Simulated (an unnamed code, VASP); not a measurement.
**SnS2 in VASP and in the unnamed code**

Contents of INCAR:

```
PREC = Accurate
ENCUT = 500
EDIFF = 1E-6
ISMEAR = -1
SIGMA = 0.02
LREAL = F
LASPH = T
NELM = 120
ALGO = Normal
ISIF = 2
LWAVE = F
LCHARG = F
GGA = PE
NBANDS = 20
GGA_COMPAT = F
```

KPOINTS

```
regular mesh
0
Gamma
  12 12 4
```

POSCAR

```
SnS2
1.0
    3.8591705169      0.0000000000      0.0000000000
   -1.9295852585      3.3421397051      0.0000000000
    0.0000000000      0.0000000000      5.6599613011
Sn S
1 2
Direct
    0.0000000000      0.0000000000      0.0000000000
    0.3333333333      0.6666666667      0.2461743785
    0.6666666667      0.3333333333      0.7538256215
```

Input for the unnamed code:

```yaml
crystal:
  lattice:
    - [3.8591705169, 0.0, 0.0]
    - [-1.9295852585, 3.3421397051, 0.0]
    - [0.0, 0.0, 5.6599613011]
  atoms:
    - { symbol: Sn, position: [0.0, 0.0, 0.0] }
    - { symbol: S, position: [0.3333333333, 0.6666666667, 0.2461743785] }
    - { symbol: S, position: [0.6666666667, 0.3333333333, 0.7538256215] }
kpoints:
  mp_grid: { grid: [12, 12, 4] }
  band_path:
    path:
      - [0.0, 0.0, 0.0]
      - [0.5, 0.0, 0.0]
      - [0.3333333333, 0.3333333333, 0.0]
      - [0.0, 0.0, 0.5]
      - [0.5, 0.0, 0.5]
      - [0.3333333333, 0.3333333333, 0.5]
      - [0.0, -0.5, 0.25]
    npoints: 1
hamiltonian:
  xc: pbe
scf:
  occupations: { method: fermi_dirac, width: 0.02 }
  n_extra_bands: 4
output:
  forces: true
  stress: true
  eigenvalues: true
```

Change from the starting cell: epitaxial_xy strain +5.4%.

Alike in both runs: task single point; functional PBE; k mesh 12 × 12 × 4; occupations fermi-dirac, width 0.02 eV; no spin polarisation.

|  | VASP | unnamed code |
| --- | --- | --- |
| version | VASP 6.6.1 | unnamed code |
| potentials or method | VASP PAW PBE potentials, release 64 (Sn_d, S) | plane waves, PAW |
| plane-wave cutoff (eV) | 500 | 420 |
| valence electrons in the cell | 26 | 26 |

The unnamed code gave:

* pressure (GPa): -1.6
* traceless stress, the component that is largest in VASP (GPa): 4.15
* rms of the force components (eV/Å): 0.083

Which values does VASP return?

Pressure (GPa): -1.7; traceless stress, the component that is largest in VASP (GPa): 4.18; rms of the force components (eV/Å): 0.081.

Atom by atom the forces differ by 0.002 eV/Å (rms over components). With one functional, cell and mesh, what is left measures potentials, basis and numerics.

How long it took:

|  | VASP | unnamed code |
| --- | --- | --- |
| wall time | not given | 1.6 s |
| run on | 1 core | 4 threads |
| processor | Intel Xeon 8259CL | Arm Neoverse V1 |
| launch command | `mpirun -np 1 vasp_std > vasp.out` | `dft run input.yaml --threads 4 --pin off --max-ram 5529MiB --backend cpu --events-out ev --progress --plain --runs-dir out` |

Each time is that of a single run on a host shared with other jobs, which can slow it. A run may also have computed things that aren't shown. The unnamed code was a development build. These times show the scale of the cost.
